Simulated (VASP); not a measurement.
Crystal: SrO.

```
Sr O
1.0
     4.29018    0.00000    0.00000
    -2.14509    3.71541    0.00000
     0.00000    0.00000    5.18465
Sr O
2 2
Direct
  0.33333 0.66667 0.25000
  0.66667 0.33333 0.75000
  0.66667 0.33333 0.25000
  0.33333 0.66667 0.75000
```

```yaml
Program: VASP 6.6.1
Task: relaxation of cell and atoms
Functional: PBEsol
Potentials_or_basis: VASP PAW PBE potentials, release 64 (Sr_sv, O)
Cutoff: 600 eV
k_mesh: 6 × 6 × 4
Occupations: fermi-dirac, width 0.02 eV
Spin: no spin polarisation
```

At the start: pressure -2.4 GPa; volume 20.66 Å³/atom.

Q: Where does the relaxation end?

A: Over 3 steps the energy falls by 5.4 meV/atom and the volume is 19.97 Å³/atom (-3.4 %); space group P6_3/mmc (No. 194, to 0.1 Å) before and after.

The path:
| step | energy change (eV) | largest force (eV/Å) | pressure (GPa) | volume (Å³) |
| --- | --- | --- | --- | --- |
| 1 | 0.0000 | 0.0000 | -2.40 | 82.64 |
| 2 | -0.0192 | 0.0000 | 0.86 | 79.00 |
| 3 | -0.0216 | 0.0000 | 0.00 | 79.87 |

Final structure:
```yaml
crystal:
  lattice:
    - [4.24461, 0.00000, 0.00000]
    - [-2.12231, 3.67594, 0.00000]
    - [0.00000, 0.00000, 5.11883]
  atoms:
    - { symbol: Sr, position: [0.33333, 0.66667, 0.25000] }
    - { symbol: Sr, position: [0.66667, 0.33333, 0.75000] }
    - { symbol: O, position: [0.66667, 0.33333, 0.25000] }
    - { symbol: O, position: [0.33333, 0.66667, 0.75000] }
```

Caveat: the PAW data sets were made with another functional, which shifts forces and pressure a little.

Cost: the PBEsol cell relaxation behind this (4 atoms in its input) took 62 s of wall time on one MPI rank of Intel Xeon 6975P-C (Granite Rapids). The command was `mpirun -np 1 vasp_std > vasp.out`. The host was shared with other jobs, which can slow a run.
